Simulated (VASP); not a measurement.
Write the native input for VASP 6.6.1 that does the following.

```
Task                   : single point
Functional             : LDA
Potentials or basis    : VASP PAW LDA potentials, release 64 (Cu)
Cutoff                 : 520 eV
k mesh                 : 10 × 6 × 1
Occupations            : gaussian, width 0.1 eV
Spin                   : no spin polarisation
Dipole correction      : yes
Further INCAR settings : ALGO = Normal; EDIFF = 1e-06; NBANDS = 78; ISYM = 0
```

The structure of Cu lies in POSCAR:

```
Cu
1.0
    2.5340966700     -0.0000000014      0.0000000000
   -1.2670483325      4.6614884607      0.0000000000
    0.0000000000      0.0000000000     27.0035249395
Cu
12
Direct
    0.7819987050      0.5639974100      0.3147737201
    0.0504691400      0.1009382800      0.3267238050
    0.3928213200      0.7856426400      0.3864742192
    0.6612917550      0.3225835100      0.3984243041
    0.0036439400      0.0072878800      0.4581747080
    0.2721143750      0.5442287500      0.4701247929
    0.6115873659      0.2236808594      0.5272794521
    0.8830254241      0.7629596938      0.5391351761
    0.2227777579      0.4430230144      0.5957713442
    0.4908676608      0.9761595937      0.6087728433
    0.8323748086      0.6586059895      0.6652496749
    0.1022067610      0.2001265703      0.6751198437
```

These files were run (other wordings do the same):

INCAR

```
SYSTEM = Cu
PREC = Accurate ; ENCUT = 520
EDIFF = 1E-6 ; ISMEAR = 0
SIGMA = 0.1 ; LREAL = .False.
LASPH = .True. ; NELM = 100
ALGO = Normal ; ISIF = 2
LWAVE = .False. ; LCHARG = .False.
LDIPOL = .True. ; IDIPOL = 3
DIPOL = 0.5 0.5 0.497 ; ISYM = 0
NBANDS = 78
```

KPOINTS

```
regular mesh
0
Gamma
  10 6 1
  0 0 0
```

Potentials or basis: VASP PAW LDA potentials, release 64 (Cu).

Command:

```sh
$ cat potpaw_LDA.64/Cu/POTCAR > POTCAR
$ mpirun -np 1 vasp_std > vasp.out
```

Results of the run:

```yaml
Largest_force: 0.558 eV/Å
Band_gap_on_the_k_mesh: zero (bands 66 and 67 overlap by 3.47 eV)
```

Wall time 63 min on 1 thread of AMD EPYC 7R13, on a shared host, peak memory 0.64 GiB.
